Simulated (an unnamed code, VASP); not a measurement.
Two plane-wave programs on Si2W

```
Si W
1.0
    -1.66855    1.66855    3.54166
     1.66855   -1.66855    3.54166
     1.66855    1.66855   -3.54166
Si W
2 1
Cartesian
  0.0000 0.0000 2.3705
  0.0000 0.0000 4.7128
  0.0000 0.0000 0.0000
```

Alike in both runs: task single point; functional LDA; k mesh 18 × 18 × 18; occupations gaussian, width 0.15 eV; no spin polarisation.

|  | VASP | unnamed code |
| --- | --- | --- |
| version | VASP 6.6.1 | unnamed code |
| potentials or method | VASP PAW LDA potentials, release 64 (Si, W_sv) | scalar-relativistic, plane waves, PAW |
| plane-wave cutoff (eV) | 520 | 420 |
| valence electrons in the cell | 22 | 22 |

|  | VASP | unnamed code | unnamed code less VASP |
| --- | --- | --- | --- |
| gap on the k mesh at the Fermi level (eV) | none | none | - |
| pressure (GPa) | 9.7 | 9.0 | -0.71 |
| traceless stress, the component that is largest in VASP (GPa) | 49.72 | 49.57 | -0.145 |
| rms of the force components (eV/Å) | 0.120 | 0.114 | -0.0057 |

The unnamed code warns that its potentials were made for another functional, while VASP's fit it. LDA's correlation is that of Perdew and Zunger in VASP and of Perdew and Wang (1992) in the unnamed code. Atom by atom the forces differ by 0.006 eV/Å (rms over components). A gap of «none» marks a metal or a gap that the smearing closes.

Neither program's run includes spin-orbit coupling.

Time and hardware:

|  | VASP | unnamed code |
| --- | --- | --- |
| wall time | not given | 17 s |
| run on | 1 core | 2 threads |
| processor | Intel Xeon 8259CL | Arm Neoverse N1 |
| launch command | `mpirun -np 1 vasp_std > vasp.out` | `dft run input.yaml --threads 2 --pin off --max-ram 4096MiB --backend cpu --events-out ev --progress --plain --runs-dir out` |

Each time is that of a single run on a host shared with other jobs, which can slow it. A time includes anything else that the run computed. The unnamed code was a development build. These times show the scale of the cost.
